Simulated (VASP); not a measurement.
# Si62P (a cell with a defect) in VASP: a series of runs

Runs on Si62P (a cell with a defect). Level: PBE+D3(BJ). Tasks: relaxation of the atoms, single point.

All numbers are computed with VASP 6.6.1; they aren't measurements. Logs are shortened: lines on timing, memory, paths and dates and some standing lists are left out, and cuts for length are marked.

### Step 1. The cell of the first run

The cell holds a defect, 63 atoms: a = 10.860 Å, b = 10.860 Å, c = 10.860 Å, α = 90.00°, β = 90.00°, γ = 90.00°.

### Step 2. Relaxation of the atoms, PBE+D3(BJ)

Input file INCAR:

```
PREC     = Accurate       # precision mode
ENCUT    = 520            # plane-wave cutoff, eV
EDIFF    = 1E-6           # SCF threshold, eV
ISMEAR   = -1             # smearing method
SIGMA    = 0.05           # smearing width, eV
LREAL    = Auto         
LASPH    = True           # aspherical terms in the spheres
NELM     = 100            # most SCF steps
ALGO     = Normal         # electronic algorithm
ISIF     = 2              # what is computed and relaxed
LWAVE    = False          # write WAVECAR
LCHARG   = False          # write CHGCAR
GGA      = PE             # functional
IVDW     = 12             # dispersion correction
IBRION   = 2              # ionic algorithm
NSW      = 80             # ionic steps
EDIFFG   = -0.03          # ionic threshold
NELECT   = 254.0        
NCORE    = 4
```

Input file KPOINTS:

```
regular mesh
0
Gamma
  1 1 1
```

Input file POSCAR:

```
Si62P
1.0
   10.8600000000      0.0000000000      0.0000000000
    0.0000000000     10.8600000000      0.0000000000
    0.0000000000      0.0000000000     10.8600000000
Si P
62 1
Direct
    0.5000000000      0.0000000000      0.0000000000
    0.6250000000      0.1250000000      0.1250000000
    0.7500000000      0.2500000000      0.0000000000
    0.8750000000      0.3750000000      0.1250000000
    0.7500000000      0.0000000000      0.2500000000
    0.8750000000      0.1250000000      0.3750000000
    0.0000000000      0.0000000000      0.0000000000
    0.1250000000      0.1250000000      0.1250000000
    0.2500000000      0.2500000000      0.0000000000
    0.3750000000      0.3750000000      0.1250000000
    0.5000000000      0.5000000000      0.0000000000
    0.6250000000      0.6250000000      0.1250000000
    0.7500000000      0.7500000000      0.0000000000
    0.8750000000      0.8750000000      0.1250000000
    0.2500000000      0.0000000000      0.2500000000
    0.3750000000      0.1250000000      0.3750000000
    0.5000000000      0.2500000000      0.2500000000
    0.6250000000      0.3750000000      0.3750000000
    0.7500000000      0.5000000000      0.2500000000
    0.8750000000      0.6250000000      0.3750000000
    0.5000000000      0.0000000000      0.5000000000
    0.6250000000      0.1250000000      0.6250000000
    0.7500000000      0.2500000000      0.5000000000
    0.8750000000      0.3750000000      0.6250000000
    0.7500000000      0.0000000000      0.7500000000
    0.8750000000      0.1250000000      0.8750000000
    0.0000000000      0.5000000000      0.0000000000
    0.1250000000      0.6250000000      0.1250000000
    0.2500000000      0.7500000000      0.0000000000
    0.3750000000      0.8750000000      0.1250000000
    0.0000000000      0.2500000000      0.2500000000
    0.1250000000      0.3750000000      0.3750000000
    0.2500000000      0.5000000000      0.2500000000
    0.3750000000      0.6250000000      0.3750000000
    0.5000000000      0.7500000000      0.2500000000
    0.6250000000      0.8750000000      0.3750000000
    0.0000000000      0.0000000000      0.5000000000
    0.1250000000      0.1250000000      0.6250000000
    0.2500000000      0.2500000000      0.5000000000
    0.5000000000      0.5000000000      0.5000000000
    0.6250000000      0.6250000000      0.6250000000
    0.7500000000      0.7500000000      0.5000000000
    0.8750000000      0.8750000000      0.6250000000
    0.2500000000      0.0000000000      0.7500000000
    0.3750000000      0.1250000000      0.8750000000
    0.6250000000      0.3750000000      0.8750000000
    0.7500000000      0.5000000000      0.7500000000
    0.8750000000      0.6250000000      0.8750000000
    0.0000000000      0.7500000000      0.2500000000
    0.1250000000      0.8750000000      0.3750000000
    0.0000000000      0.5000000000      0.5000000000
    0.1250000000      0.6250000000      0.6250000000
    0.2500000000      0.7500000000      0.5000000000
    0.3750000000      0.8750000000      0.6250000000
    0.0000000000      0.2500000000      0.7500000000
    0.1250000000      0.3750000000      0.8750000000
    0.2500000000      0.5000000000      0.7500000000
    0.3750000000      0.6250000000      0.8750000000
    0.5000000000      0.7500000000      0.7500000000
    0.6250000000      0.8750000000      0.8750000000
    0.0000000000      0.7500000000      0.7500000000
    0.1250000000      0.8750000000      0.8750000000
    0.5000000000      0.2500000000      0.7500000000
```

Potentials or basis: VASP PAW PBE potentials, release 64 (Si, P).

Command:

```sh
$ cat potpaw_PBE.64/Si/POTCAR potpaw_PBE.64/P/POTCAR > POTCAR
$ mpirun -np 4 vasp_gam > vasp.out
```

OUTCAR:

```text
PREC = Accurate
   ENCUT = 520
   EDIFF = 1E-6
   ISMEAR = -1
   LREAL = Auto
   LASPH = True
   NELM = 100
   ISIF = 2
   GGA = PE
   IVDW = 12
   IBRION = 2
   NSW = 80
   EDIFFG = -0.03
   NELECT = 254.0
 IVDW          = 12

 ion  position               nearest neighbor table
   1  0.500  0.000  0.000-   2 2.35  30 2.35  45 2.35  60 2.35
   2  0.625  0.125  0.125-   1 2.35   3 2.35   5 2.35  17 2.35
   3  0.750  0.250  0.000-   2 2.35   4 2.35  26 2.35  46 2.35
   4  0.875  0.375  0.125-   3 2.35  19 2.35  27 2.35  31 2.35
   5  0.750  0.000  0.250-   2 2.35   6 2.35  14 2.35  36 2.35
   6  0.875  0.125  0.375-   5 2.35  23 2.35  31 2.35  37 2.35
[... 30 lines left out ...]
  37  0.000  0.000  0.500-   6 2.35  38 2.35  43 2.35  50 2.35
  38  0.125  0.125  0.625-  37 2.35  39 2.35  44 2.35  55 2.35
  39  0.250  0.250  0.500-  16 2.35  32 2.35  38 2.35
  40  0.500  0.500  0.500-  18 2.35  34 2.35  41 2.35
  41  0.625  0.625  0.625-  40 2.35  42 2.35  47 2.35  59 2.35
  42  0.750  0.750  0.500-  20 2.35  36 2.35  41 2.35  43 2.35
  43  0.875  0.875  0.625-  25 2.35  37 2.35  42 2.35  61 2.35
  44  0.250  0.000  0.750-  38 2.35  45 2.35  54 2.35  62 2.35
  45  0.375  0.125  0.875-   1 2.35   9 2.35  44 2.35  63 2.35
  46  0.625  0.375  0.875-   3 2.35  11 2.35  47 2.35  63 2.35
[... 8 lines left out ...]
  55  0.000  0.250  0.750-  24 2.35  26 2.35  38 2.35  56 2.35
  56  0.125  0.375  0.875-   9 2.35  27 2.35  55 2.35  57 2.35
  57  0.250  0.500  0.750-  52 2.35  56 2.35  58 2.35
  58  0.375  0.625  0.875-  11 2.35  29 2.35  57 2.35  59 2.35
  59  0.500  0.750  0.750-  41 2.35  54 2.35  58 2.35  60 2.35
  60  0.625  0.875  0.875-   1 2.35  13 2.35  25 2.35  59 2.35
  61  0.000  0.750  0.750-  43 2.35  48 2.35  52 2.35  62 2.35
  62  0.125  0.875  0.875-   7 2.35  29 2.35  44 2.35  61 2.35
  63  0.500  0.250  0.750-  22 2.35  45 2.35  46 2.35

  LATTYP: Found a simple cubic cell.
 ALAT       =    10.8600000000

  Lattice vectors:

 A1 = (  10.8600000000,   0.0000000000,   0.0000000000)
 A2 = (   0.0000000000,  10.8600000000,   0.0000000000)
 A3 = (   0.0000000000,   0.0000000000,  10.8600000000)

Analysis of symmetry for initial positions (statically):
=====================================================================
 Subroutine PRICEL returns:
 Original cell was already a primitive cell.

 Routine SETGRP: Setting up the symmetry group for a
 simple cubic supercell.

 Subroutine GETGRP returns: Found  6 space group operations
 (whereof  2 operations were pure point group operations)
 out of a pool of 48 trial point group operations.

The static configuration has the point symmetry C_1h.
 The point group associated with its full space group is C_3v.

Analysis of symmetry for dynamics (positions and initial velocities):
=====================================================================
 Subroutine PRICEL returns:
 Original cell was already a primitive cell.

 Routine SETGRP: Setting up the symmetry group for a
 simple cubic supercell.

 Subroutine GETGRP returns: Found  6 space group operations
 (whereof  2 operations were pure point group operations)
 out of a pool of 48 trial point group operations.

The dynamic configuration has the point symmetry C_1h.
 The point group associated with its full space group is C_3v.

 Subroutine INISYM returns: Found  6 space group operations
 (whereof  2 operations are pure point group operations),
 and found     1 'primitive' translations

----------------------------------------------------------------------------------------

                                     Primitive cell

  volume of cell :    1280.8241

  direct lattice vectors                    reciprocal lattice vectors
    10.860000000  0.000000000  0.000000000     0.092081031  0.000000000  0.000000000
     0.000000000 10.860000000  0.000000000     0.000000000  0.092081031  0.000000000
     0.000000000  0.000000000 10.860000000     0.000000000  0.000000000  0.092081031

  length of vectors
    10.860000000 10.860000000 10.860000000     0.092081031  0.092081031  0.092081031

  position of ions in fractional coordinates (direct lattice)
     0.500000000  0.000000000  0.000000000
     0.625000000  0.125000000  0.125000000
     0.750000000  0.250000000  0.000000000
     0.875000000  0.375000000  0.125000000
     0.750000000  0.000000000  0.250000000
     0.875000000  0.125000000  0.375000000
[... 55 lines left out ...]
     0.125000000  0.875000000  0.875000000
     0.500000000  0.250000000  0.750000000

  ion indices of the primitive-cell ions
   primitive index   ion index
                 1           1
                 2           2
                 3           3
                 4           4
                 5           5
                 6           6
[... 55 lines left out ...]
                62          62
                63          63

----------------------------------------------------------------------------------------

 KPOINTS: regular mesh
[... 20 lines left out ...]

 Found      1 irreducible k-points:

 Following reciprocal coordinates:
            Coordinates               Weight
  0.000000  0.000000  0.000000      1.000000
   k-points           NKPTS =      1   k-points in BZ     NKDIM =      1   number of bands    NBANDS=    159
   number of dos      NEDOS =    301   number of ions     NIONS =     63
   total plane-waves  NPLWV = 592704
   dimension x,y,z NGX =    84 NGY =   84 NGZ =   84
   dimension x,y,z NGXF=   168 NGYF=  168 NGZF=  168
   ions per type =              62   1
   NGX,Y,Z   is equivalent  to a cutoff of  12.86, 12.86, 12.86 a.u.
   NGXF,Y,Z  is equivalent  to a cutoff of  25.72, 25.72, 25.72 a.u.
 SYSTEM =  unknown system
   PREC   = accura    normal or accurate (medium, high low for compatibility)
   ISTART =      0    job   : 0-new  1-cont  2-samecut
   ICHARG =      2    charge: 1-file 2-atom 10-const
   ISPIN  =      1    spin polarized calculation?
   LNONCOLLINEAR =      F non collinear calculations
   LSORBIT =      F    spin-orbit coupling
   LASPH  =      T    aspherical Exc in radial PAW
   ENCUT  =  520.0 eV  38.22 Ry    6.18 a.u.  20.19 20.19 20.19*2*pi/ulx,y,z
   NELM   =    100;   NELMIN=  2; NELMDL= -5     # of ELM steps
   EDIFF  = 0.1E-05   stopping-criterion for ELM
   LREAL  =      T    real-space projection
   EDIFFG = -.3E-01   stopping-criterion for IOM
   NSW    =     80    number of steps for IOM
   IBRION =      2    ionic relax: 0-MD 1-quasi-New 2-CG
   NFREE  =      1    steps in history (QN), initial steepest desc. (CG)
   ISIF   =      2    stress and relaxation
   ISYM   =      2    0-nonsym 1-usesym 2-fastsym
   POTIM  = 0.5000    time-step for ionic-motion
   TEBEG  =    0.0;   TEEND  =   0.0 temperature during run
   PSTRESS=    0.0 pullay stress
   NELECT =     254.0000    total number of electrons
   NUPDOWN=      -1.0000    fix difference up-down
   EMIN   =  10.00;   EMAX   =-10.00  energy-range for DOS
   EFERMI =   0.00;   METHOD = LEGACY
   ISMEAR =    -1;   SIGMA  =   0.05  broadening in eV -4-tet -1-fermi 0-gaus
   EFERMI_NEDOS =   21; number of points for ismear=-14 and -15
   IALGO  =     38    algorithm
   IMIX   =      4    mixing-type and parameters
     AMIX     =   0.40;   BMIX     =  1.00
     AMIX_MAG =   1.60;   BMIX_MAG =  1.00
  volume/ion in A,a.u.               =      20.33       137.20
  Fermi-wavevector in a.u.,A,eV,Ry     =   0.954677  1.804077 12.400449  0.911407
  Thomas-Fermi vector in A             =   2.083445
   LORBIT       =      0    0 simple, 1 ext, 2 COOP (PROOUT), +10 PAW based schemes
   GGA     = PE    functional components
   LHFCALC =     F    Hartree Fock is set to
   AEXX    =    0.0000 exact exchange contribution
   IVDW    =    12    specifies the selected vdW correction
   LEPSILON=     F    determine dielectric tensor
   LRPA    =     F    only Hartree local field effects (RPA)
 conjugate gradient relaxation of ions
 non-spin polarized calculation
  energy-cutoff  :      520.00
  volume of cell :     1280.82
 maximum number of plane-waves:     17229
 NGX is ok and might be reduce to    84

--------------------------------------- Ionic step        1  -------------------------------------------

 number of electron     253.9999971 magnetization

 Free energy of the ion-electron system (eV)
  ---------------------------------------------------
  ext. energy  EPLUGINS =         0.00000000
  ---------------------------------------------------
  free energy    TOTEN  =      -326.44818082 eV

  energy without entropy =     -326.20221352  energy(sigma->0) =     -326.32519717

------------------------ aborting loop because EDIFF is reached ----------------------------------------

 Edisp (eV)  -19.86844

 E6    (eV) :   -11.6434
[... 294 lines left out ...]
  FREE ENERGIE OF THE ION-ELECTRON SYSTEM (eV)
  ---------------------------------------------------
  free  energy   TOTEN  =      -346.4115037350 eV

  energy  without entropy=     -346.1661507725  energy(sigma->0) =     -346.28882725

[... ionic steps 4 to 13 ...]

--------------------------------------- Ionic step       14  -------------------------------------------

 number of electron     253.9999991 magnetization

------------------------ aborting loop because EDIFF is reached ----------------------------------------
[... 201 lines left out ...]
--------------------------------------- Ionic step       16  -------------------------------------------

 number of electron     253.9999989 magnetization

 Free energy of the ion-electron system (eV)
  ---------------------------------------------------
  ext. energy  EPLUGINS =         0.00000000
  ---------------------------------------------------
  free energy    TOTEN  =      -326.66775634 eV

  energy without entropy =     -326.44557479  energy(sigma->0) =     -326.55666556

 E-fermi :   6.2757     XC(G=0):  -9.3555

 val. band max:        5.8213723619   @ k =   0.0000   0.0000   0.0000
 cond. band min:       6.2987147140   @ k =   0.0000   0.0000   0.0000
 fundamental gap:      0.4773423521
 Fermi energy:         6.2757480483

 k-point     1 :       0.0000    0.0000    0.0000
  band No.  band energies     occupation
      1      -6.3403      2.00000
      2      -5.7603      2.00000
      3      -5.1686      2.00000
      4      -5.1686      2.00000
      5      -5.1298      2.00000
      6      -5.1298      2.00000
[... 131 lines left out ...]
    138       6.9208      0.00000
    139       6.9456      0.00000
 [bands above 139 left out]

------------------------ aborting loop because EDIFF is reached ----------------------------------------

 Edisp (eV)  -19.87343

 E6    (eV) :   -11.6471
[... 88 lines left out ...]
  FREE ENERGIE OF THE ION-ELECTRON SYSTEM (eV)
  ---------------------------------------------------
  free  energy   TOTEN  =      -346.5411879071 eV

  energy  without entropy=     -346.3190063625  energy(sigma->0) =     -346.43009713

 reached required accuracy - stopping structural energy minimisation
```

It took 12 min on 4 MPI ranks of Intel Xeon Platinum 8488C (Sapphire Rapids), shared host; peak memory 0.41 GiB.

Results:

```yaml
Free_energy: -346.5412 eV
Energy_gained_by_relaxing: 3.6 meV/atom
Ionic_steps: 16
Largest_force_after_relaxing: 0.027 eV/Å
Dispersion_energy_per_atom: -0.315 eV
```

Forces on the atoms (eV/Å):
```
Si  -0.008 -0.013  0.013
Si  -0.011  0.011  0.005
Si   0.013  0.008  0.013
Si   0.017  0.007  0.017
Si   0.000  0.000 -0.006
Si  -0.005  0.008 -0.002
Si  -0.006  0.000  0.000
Si  -0.002  0.008 -0.005
Si   0.005 -0.002 -0.006
Si   0.003 -0.003  0.005
Si   0.002 -0.005 -0.006
Si  -0.008  0.002 -0.005
Si   0.000  0.006  0.000
Si   0.001 -0.001  0.001
Si  -0.010  0.006  0.004
Si  -0.003 -0.002 -0.009
Si   0.007 -0.007  0.004
Si   0.002  0.003 -0.009
Si  -0.006  0.010  0.004
Si  -0.026 -0.005  0.005
Si   0.002  0.006  0.005
Si   0.000  0.000  0.000
Si  -0.006 -0.002  0.005
Si   0.005 -0.003  0.003
Si   0.013 -0.013 -0.008
Si   0.005  0.011 -0.011
Si   0.004  0.010 -0.006
Si   0.005 -0.005 -0.026
Si  -0.010 -0.004 -0.006
Si  -0.007 -0.017  0.017
Si   0.009 -0.010  0.009
Si   0.001 -0.017  0.001
Si   0.002 -0.002 -0.018
Si   0.017 -0.001  0.001
Si   0.010 -0.009  0.009
Si  -0.008  0.005 -0.002
Si   0.004  0.006 -0.010
Si  -0.009 -0.002 -0.003
Si   0.002  0.013  0.002
Si  -0.013 -0.002  0.002
Si   0.002  0.009 -0.003
Si  -0.006 -0.004 -0.010
Si   0.017 -0.017 -0.007
Si   0.005  0.006  0.002
Si   0.000  0.000  0.000
Si   0.000  0.000  0.000
Si  -0.006 -0.005  0.002
Si  -0.005  0.002 -0.008
Si  -0.004  0.004 -0.004
Si   0.005  0.026  0.005
Si  -0.018 -0.002  0.002
Si   0.001 -0.001  0.017
Si   0.002  0.018  0.002
Si   0.003 -0.005  0.003
Si   0.004 -0.007  0.007
Si  -0.009  0.003  0.002
Si   0.002 -0.002 -0.013
Si  -0.003  0.009  0.002
Si   0.007 -0.004  0.007
Si  -0.011 -0.005 -0.011
Si   0.009 -0.009  0.010
Si  -0.002  0.005 -0.008
P    0.014 -0.014  0.014
```

Step by step:
| step | energy change (eV) | largest force (eV/Å) | pressure (GPa) |
| --- | --- | --- | --- |
| 1 | 0.0000 | 0.6510 | 0.77 |
| 2 | -0.0857 | 0.3074 | 0.70 |
| 3 | -0.0949 | 0.2191 | 0.69 |
| 4 | -0.1331 | 0.2020 | 0.67 |
| 5 | -0.1498 | 0.2707 | 0.63 |
| 6 | -0.1763 | 0.1374 | 0.58 |
| 7 | -0.1825 | 0.1057 | 0.54 |
| 8 | -0.1983 | 0.0807 | 0.48 |
| 9 | -0.2004 | 0.1319 | 0.45 |
| 10 | -0.2120 | 0.1478 | 0.41 |
| 11 | -0.2130 | 0.1536 | 0.39 |
| 12 | -0.2192 | 0.0948 | 0.38 |
| 13 | -0.2201 | 0.0564 | 0.38 |
| 14 | -0.2230 | 0.0502 | 0.37 |
| 15 | -0.2230 | 0.0515 | 0.37 |
| 16 | -0.2246 | 0.0271 | 0.36 |

Final structure:
```cif
data_structure
_symmetry_space_group_name_H-M 'P 1'
_symmetry_Int_Tables_number 1
_cell_length_a 10.8600
_cell_length_b 10.8600
_cell_length_c 10.8600
_cell_angle_alpha 90.000
_cell_angle_beta 90.000
_cell_angle_gamma 90.000
_cell_volume 1280.82
loop_
_atom_site_label
_atom_site_type_symbol
_atom_site_fract_x
_atom_site_fract_y
_atom_site_fract_z
_atom_site_occupancy
Si1 Si 0.50277 0.99919 0.00081 1
Si2 Si 0.62631 0.12369 0.12771 1
Si3 Si 0.75081 0.24723 0.00081 1
Si4 Si 0.87391 0.37555 0.12391 1
Si5 Si 0.75089 0.99911 0.25244 1
Si6 Si 0.87475 0.12652 0.37708 1
Si7 Si 0.00244 0.99911 0.00089 1
Si8 Si 0.12708 0.12652 0.12475 1
Si9 Si 0.25401 0.25045 0.99740 1
Si10 Si 0.37496 0.37504 0.12577 1
Si11 Si 0.49955 0.49599 0.99740 1
Si12 Si 0.62348 0.62292 0.12475 1
Si13 Si 0.75089 0.74756 0.00089 1
Si14 Si 0.87488 0.87512 0.12488 1
Si15 Si 0.25095 0.00295 0.25191 1
Si16 Si 0.37537 0.13027 0.38069 1
Si17 Si 0.49967 0.25033 0.25071 1
Si18 Si 0.61973 0.37463 0.38069 1
Si19 Si 0.74705 0.49905 0.25191 1
Si20 Si 0.87340 0.62550 0.37450 1
Si21 Si 0.49955 0.00260 0.50401 1
Si22 Si 0.62340 0.12660 0.63402 1
Si23 Si 0.74740 0.25045 0.50401 1
Si24 Si 0.87577 0.37504 0.62496 1
Si25 Si 0.75081 0.99919 0.75277 1
Si26 Si 0.87771 0.12369 0.87631 1
Si27 Si 0.00191 0.49905 0.99705 1
Si28 Si 0.12450 0.62550 0.12340 1
Si29 Si 0.25095 0.74809 0.99705 1
Si30 Si 0.37445 0.87609 0.12391 1
Si31 Si 0.99876 0.25145 0.24876 1
Si32 Si 0.12477 0.37645 0.37477 1
Si33 Si 0.24887 0.50113 0.24866 1
Si34 Si 0.37355 0.62523 0.37477 1
Si35 Si 0.49855 0.75124 0.24876 1
Si36 Si 0.62348 0.87525 0.37708 1
Si37 Si 0.00191 0.00295 0.50095 1
Si38 Si 0.13069 0.13027 0.62537 1
Si39 Si 0.25487 0.26466 0.50487 1
Si40 Si 0.48534 0.49513 0.50487 1
Si41 Si 0.61973 0.61931 0.62537 1
Si42 Si 0.74705 0.74809 0.50095 1
Si43 Si 0.87391 0.87609 0.62445 1
Si44 Si 0.25401 0.00260 0.74955 1
Si45 Si 0.38402 0.12660 0.87340 1
Si46 Si 0.62340 0.36598 0.87340 1
Si47 Si 0.74740 0.49599 0.74955 1
Si48 Si 0.87475 0.62292 0.87348 1
Si49 Si 0.99906 0.75094 0.24906 1
Si50 Si 0.12450 0.87660 0.37450 1
Si51 Si 0.99866 0.50113 0.49887 1
Si52 Si 0.12477 0.62523 0.62355 1
Si53 Si 0.24887 0.75134 0.49887 1
Si54 Si 0.37496 0.87423 0.62496 1
Si55 Si 0.00071 0.25033 0.74967 1
Si56 Si 0.13069 0.37463 0.86973 1
Si57 Si 0.25487 0.49513 0.73534 1
Si58 Si 0.37537 0.61931 0.86973 1
Si59 Si 0.49967 0.74929 0.74967 1
Si60 Si 0.62631 0.87229 0.87631 1
Si61 Si 0.99876 0.75124 0.74855 1
Si62 Si 0.12708 0.87525 0.87348 1
P1 P 0.49634 0.25366 0.74634 1
```

Levels at points of the mesh, in eV from the Fermi level:
```tsv
k point	band 122	band 123	band 124	band 125	band 126	band 127	band 128	band 129	band 130	band 131
(0.00, 0.00, 0.00)	-1.72	-1.24	-0.85	-0.85	-0.45	0.02	0.02	0.13	0.13	0.13
```

Caveat: the k points lie up to 0.58 Å⁻¹ apart; the cell carries a net charge on a neutralising background, which shifts energy and pressure; the cell is charged against a uniform background, so pressure and absolute levels hang on convention.

[end of part 1 of 3]
